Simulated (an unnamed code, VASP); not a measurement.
# Zr3NbTe2: VASP beside the unnamed code

Contents of INCAR:

```
PREC = Accurate ; ENCUT = 600
EDIFF = 1E-6 ; ISMEAR = 0
SIGMA = 0.1 ; LREAL = False
LASPH = True ; NELM = 100
ALGO = Normal ; ISIF = 3
LWAVE = False ; LCHARG = False
GGA = PE ; IBRION = 2
NSW = 90 ; EDIFFG = -0.04
```

The input KPOINTS:

```
regular mesh
0
Gamma
  3 3 6
```

The input POSCAR:

```
Zr3NbTe2
1.0
    6.3838146600      0.0000000000      0.0000000000
   -3.1919073300      5.5285456700      0.0000000000
    0.0000000000      0.0000000000      3.5886638600
Zr Nb Te
3 1 2
Direct
    0.5000000000      0.0000000000      0.5000000000
    0.5000000000      0.5000000000      0.5000000000
    0.0000000000      0.5000000000      0.5000000000
    0.0000000000      0.0000000000      0.0000000000
    0.3333333300      0.6666666700      0.0000000000
    0.6666666700      0.3333333300      0.0000000000
```

Input for the unnamed code:

```yaml
crystal:
  lattice:
    - [6.38381466, 0.0, 0.0]
    - [-3.19190733, 5.52854567, 0.0]
    - [0.0, 0.0, 3.58866386]
  atoms:
    - { symbol: Zr, position: [0.5, 0.0, 0.5] }
    - { symbol: Zr, position: [0.5, 0.5, 0.5] }
    - { symbol: Zr, position: [0.0, 0.5, 0.5] }
    - { symbol: Nb, position: [0.0, 0.0, 0.0] }
    - { symbol: Te, position: [0.33333333, 0.66666667, 0.0] }
    - { symbol: Te, position: [0.66666667, 0.33333333, 0.0] }
basis:
  ecutwfc: 420
kpoints:
  mp_grid: { grid: [3, 3, 6] }
hamiltonian:
  xc: pbe
scf:
  occupations: { method: gaussian, width: 0.1 }
  lower_state_search: "off"
output:
  forces: true
  stress: true
  eigenvalues: true
relax:
  adjacent_minimum: "off"
  f_tol: 0.04
  max_steps: 70
  cell: { stress_tol: 0.4 }
```

Change from the starting cell: species swapped into the LaB2Ir3 type (P6/mmm, No. 191).

Alike in both runs: task relaxation of cell and atoms; functional PBE; k mesh 3 × 3 × 6; occupations gaussian, width 0.1 eV; no spin polarisation.

|  | VASP | unnamed code |
| --- | --- | --- |
| version | VASP 6.6.1 | unnamed code |
| potentials or method | VASP PAW PBE potentials, release 64 (Zr_sv, Nb_sv, Te) | scalar-relativistic, plane waves, PAW |
| plane-wave cutoff (eV) | 600 | 420 |
| valence electrons in the cell | 61 | 81 |

|  | VASP | unnamed code | unnamed code less VASP |
| --- | --- | --- | --- |
| gap on the k mesh at the Fermi level, each at its own relaxed structure (eV) | none | none | - |
| relaxed volume (Å³/atom) | 23.71 | 23.72 | +0.009 |
| relaxed length of the cell vector where the two differ most in proportion (Å) | 4.750 | 4.747 | -0.0028 |

A gap of «none» marks a metal or a gap that the smearing closes. VASP's potentials hold 61 valence electrons a cell and the unnamed code's 81, so a difference there can come from the potentials and not from the codes.

The k mesh is coarse, so the values compare programs but aren't converged. Neither program's run includes spin-orbit coupling.

Cost of the runs:

|  | VASP | unnamed code |
| --- | --- | --- |
| wall time | not given | 36 s |
| run on | 1 core | 1 thread |
| processor | Intel Xeon Platinum 8175M (Skylake/Cascade Lake) | Intel Xeon 6975P-C (Granite Rapids) |
| launch command | `mpirun -np 1 vasp_std > vasp.out` | `dft run input.yaml --threads 1 --pin off --max-ram 2560MiB --backend cpu --events-out ev --progress --plain --runs-dir out` |

Each run was timed once on a host shared with other jobs, which can slow it. The unnamed code's time covers its whole relaxation, of 12 steps. The unnamed code was a development build. These times show the scale of the cost.
